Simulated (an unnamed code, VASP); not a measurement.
## BP: VASP beside the unnamed code

Contents of POSCAR:

```
BP
1.0
    0.0000000000      2.1775830422      2.3052611178
    2.1775830422      0.0000000000      2.3052611178
    2.1775830422      2.1775830422      0.0000000000
B P
1 1
Direct
    0.0000000000      0.0000000000      0.0000000000
    0.2500000000      0.2500000000      0.2500000000
```

Contents of INCAR.step1:

```
SYSTEM = BP
PREC     = Accurate       ! precision mode
ENCUT    = 520            ! plane-wave cutoff, eV
EDIFF    = 1E-5           ! SCF threshold, eV
ISMEAR   = 0              ! smearing method
SIGMA    = 0.01           ! smearing width, eV
LREAL    = .False.        ! projectors in reciprocal space
LASPH    = .True.         ! aspherical terms in the spheres
NELM     = 100            ! most SCF steps
ALGO     = Normal         ! electronic algorithm
ISIF     = 2              ! what is computed and relaxed
LWAVE    = .True.         ! write WAVECAR
LCHARG   = .False.        ! write CHGCAR
NBANDS   = 11             ! bands
GGA      = PE             ! functional
```

The input INCAR.step2:

```
SYSTEM = BP
PREC     = Accurate       ! precision mode
ENCUT    = 520            ! plane-wave cutoff, eV
EDIFF    = 1E-6           ! SCF threshold, eV
ISMEAR   = 0              ! smearing method
SIGMA    = 0.01           ! smearing width, eV
LREAL    = .False.        ! projectors in reciprocal space
LASPH    = .True.         ! aspherical terms in the spheres
NELM     = 100            ! most SCF steps
ALGO     = Normal         ! electronic algorithm
ISIF     = 2              ! what is computed and relaxed
LWAVE    = .False.        ! write WAVECAR
LCHARG   = .False.        ! write CHGCAR
GGA      = PE             ! functional
LHFCALC  = .True.         ! exact exchange
HFSCREEN = 0.2079         ! screening, 1/A
PRECFOCK = Normal       
NBANDS   = 11             ! bands
ISTART   = 1
```

The input KPOINTS:

```
Automatic mesh
0
Gamma
  6 6 6
  0 0 0
```

Input for the unnamed code:

```yaml
crystal:
  lattice:
    - [0.0, 2.1775830422, 2.3052611178]
    - [2.1775830422, 0.0, 2.3052611178]
    - [2.1775830422, 2.1775830422, 0.0]
  atoms:
    - { symbol: B, position: [0.0, 0.0, 0.0] }
    - { symbol: P, position: [0.25, 0.25, 0.25] }
kpoints:
  mp_grid: { grid: [6, 6, 6] }
  band_path:
    path:
      - [0.0, 0.0, 0.0]
      - [-0.5, -0.5, 0.0]
      - [-0.375, -0.375, 0.25]
      - [-0.375, 0.0, 0.375]
      - [0.0, 0.0, 0.5]
      - [-0.5, -0.25, 0.25]
      - [0.0, 0.419271, 0.419271]
    npoints: 1
hamiltonian:
  xc: hse06
scf:
  occupations: { method: fixed }
  n_extra_bands: 4
output:
  forces: true
  stress: true
  eigenvalues: true
```

Change from the starting cell: epitaxial_xy strain -4.0%.

Alike in both runs: task single point; functional HSE06; k mesh 6 × 6 × 6; no spin polarisation.

|  | VASP | unnamed code |
| --- | --- | --- |
| version | VASP 6.6.1 | unnamed code |
| potentials or method | VASP PAW PBE potentials, release 64 (B, P) | plane waves, PAW |
| plane-wave cutoff (eV) | 520 | 420 |
| occupations | gaussian, width 0.01 eV | fixed |
| valence electrons in the cell | 8 | 8 |

VASP gave:

```
gap on the k mesh at the Fermi level (eV)                     : 1.50
pressure (GPa)                                                : 10.4
traceless stress, the component that is largest in VASP (GPa) : -12.32
```

Task: Which values does the unnamed code return?

Result: gap on the k mesh at the Fermi level (eV): 1.50; pressure (GPa): 11.1; traceless stress, the component that is largest in VASP (GPa): -12.28.

The unnamed code's warnings: stress exchange threshold loose, stress scf threshold loose.

How long it took:

|  | VASP | unnamed code |
| --- | --- | --- |
| wall time | not given | 28 s |
| run on | 1 core | 2 threads |
| processor | Intel Xeon Platinum 8259CL (Skylake/Cascade Lake) | AMD EPYC 7R13 (Zen 3) |
| GPUs | none | 1 NVIDIA H100 GPU |
| launch command | `mpirun -np 1 vasp_std > vasp.out` | not recorded |

Each time is that of a single run on a shared host, so it is rough. A time includes anything else that the run computed. The unnamed code was a development build. These times show the scale of the cost.
